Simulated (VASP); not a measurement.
Wanted: the native input for a VASP 6.6.1 run.

| Property | Result |
| --- | --- |
| Task | single point |
| Functional | PBEsol |
| Potentials or basis | VASP PAW PBE potentials, release 64 (Hf_pv, Si) |
| Cutoff | 520 eV |
| k mesh | 10 × 10 × 10 |
| Occupations | fermi-dirac, width 0.2 eV |
| Spin | no spin polarisation |
| Dipole correction | no |
| Further INCAR settings | ALGO = Fast; EDIFF = 1e-07; NBANDS = 33 |

The structure of Hf2Si lies in POSCAR:

```
Hf2Si
1.0
   -3.2753522240      3.2753522240      2.5828233930
    3.2753522240     -3.2753522240      2.5828233930
    3.2753522240      3.2753522240     -2.5828233930
Hf Si
4 2
Direct
    0.8435136200      0.6564863800      0.5000000000
    0.3435136200      0.8435136200      0.1870272400
    0.1564863800      0.3435136200      0.5000000000
    0.6564863800      0.1564863800      0.8129727600
    0.7500000000      0.7500000000      0.0000000000
    0.2500000000      0.2500000000      0.0000000000
```

These files were run (other wordings do the same):

INCAR

```
SYSTEM = Hf2Si
PREC     = Accurate       ! precision mode
ENCUT    = 520            ! plane-wave cutoff, eV
EDIFF    = 1E-7           ! SCF threshold, eV
ISMEAR   = -1             ! smearing method
SIGMA    = 0.2            ! smearing width, eV
LREAL    = .FALSE.        ! projectors in reciprocal space
LASPH    = .TRUE.         ! aspherical terms in the spheres
NELM     = 80             ! most SCF steps
ALGO     = Fast           ! electronic algorithm
ISIF     = 2              ! what is computed and relaxed
LWAVE    = .FALSE.        ! write WAVECAR
LCHARG   = .FALSE.        ! write CHGCAR
GGA      = PS             ! functional
NBANDS   = 33             ! bands
```

KPOINTS

```
Automatic mesh
0
G
  10 10 10
  0 0 0
```

Potentials or basis: VASP PAW PBE potentials, release 64 (Hf_pv, Si).

Launch:

```console
$ cat potpaw_PBE.64/Hf_pv/POTCAR potpaw_PBE.64/Si/POTCAR > POTCAR
$ mpirun -np 1 vasp_std > vasp.out
```

Results of the run:

```yaml
Pressure: -2.3 GPa
Largest_force: 0.145 eV/Å
Band_gap_on_the_k_mesh: zero (bands 24 and 25 overlap by 0.79 eV)
```

Caveat: the PAW data sets were made with another functional, which shifts forces and pressure a little; spin-orbit coupling is left out, which moves the levels of the heavy elements.

It took 15 min on 1 thread of Intel Xeon 8259CL, on a shared host, peak memory 0.45 GiB.
